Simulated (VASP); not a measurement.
# SnSe: single point with r2SCAN

**The experiment to reproduce.**

“Linear dichroism of the optical properties of SnS and SnSe van der Waals crystals”, 2024, arxiv:2409.17412 reports, for a bulk crystal of SnSe at 300 K: band gap 0.89 eV (indirect).

The system is SnSe.

```
CELL_PARAMETERS angstrom
11.82578 0.00000 0.00000
0.00000 4.17826 0.00000
0.00000 0.00000 4.76165
ATOMIC_POSITIONS crystal
Sn 0.12261 0.25000 0.12822
Sn 0.37739 0.75000 0.62822
Sn 0.62261 0.25000 0.37178
Sn 0.87739 0.75000 0.87178
Se 0.35084 0.25000 0.00825
Se 0.14916 0.75000 0.50825
Se 0.85084 0.25000 0.49175
Se 0.64916 0.75000 0.99175
```

```
Program             : VASP 6.6.1
Task                : single point
Functional          : r2SCAN
Potentials or basis : VASP PAW PBE potentials, release 64 (Sn_d, Se)
Cutoff              : 550 eV
k mesh              : 4 × 8 × 6
Occupations         : fermi-dirac, width 0.02 eV
Spin                : no spin polarisation
```

```json
{
  "Pressure": "-0.9 GPa",
  "Largest force": "0.021 eV/Å",
  "Band gap on the k mesh": "1.20 eV (least direct gap 1.46 eV)"
}
```

Forces on the atoms (eV/Å):
```
Sn  -0.014  0.000 -0.016
Sn   0.014  0.000 -0.016
Sn  -0.014  0.000  0.016
Sn   0.014  0.000  0.016
Se   0.004  0.000  0.016
Se  -0.004  0.000  0.016
Se   0.004  0.000 -0.016
Se  -0.004  0.000 -0.016
```

Stress tensor (GPa, compression positive):
```
-0.62  0.00  0.00
 0.00 -1.23  0.00
 0.00  0.00 -0.74
```

Levels at points of the mesh, in eV from the valence-band top:
| k point | band 37 | band 38 | band 39 | band 40 | band 41 | band 42 | band 43 | band 44 |
| --- | --- | --- | --- | --- | --- | --- | --- | --- |
| (0.00, 0.00, 0.00) | -1.48 | -0.77 | -0.60 | -0.17 | 1.42 | 2.92 | 3.03 | 3.05 |
| (0.50, 0.00, 0.00) | -1.67 | -1.67 | -0.35 | -0.35 | 2.73 | 2.73 | 2.83 | 2.83 |
| (0.00, 0.50, 0.00) | -1.03 | -1.03 | -0.85 | -0.85 | 1.60 | 1.60 | 1.72 | 1.72 |
| (0.50, 0.50, 0.00) | -1.08 | -1.08 | -1.08 | -1.08 | 1.89 | 1.89 | 1.89 | 1.89 |
| (0.00, 0.00, 0.50) | -0.73 | -0.73 | -0.12 | -0.12 | 1.67 | 1.67 | 2.17 | 2.17 |
| (0.50, 0.00, 0.50) | -0.52 | -0.52 | -0.15 | -0.15 | 1.70 | 1.70 | 2.17 | 2.17 |
| (0.00, 0.50, 0.50) | -1.85 | -1.85 | -1.09 | -1.09 | 3.08 | 3.08 | 3.29 | 3.29 |
| (0.50, 0.50, 0.50) | -1.24 | -1.24 | -1.24 | -1.24 | 2.98 | 2.98 | 2.98 | 2.98 |

It took 20 min on 4 MPI ranks on Oxide Virtual Turin-like Processor, with other jobs on the host, peak memory 0.75 GiB a rank.

A measured gap of SnSe is 0.89 eV (indirect; 300 K; “Linear dichroism of the optical properties of SnS and SnSe van der Waals crystals”, 2024, arxiv:2409.17412); the calculated 1.20 eV misses it by +0.31 eV. 2 values of this kind are on record (0.89 to 0.99 eV); this one was drawn at random. Spin-orbit coupling on Se, Sn is left out. The value is that of r2SCAN on a finite k mesh, which can miss the band edges, without temperature or zero-point motion.

Caveat: the PAW data sets were made with another functional, which shifts forces and pressure a little; spin-orbit coupling is left out, which moves the levels of the heavy elements.
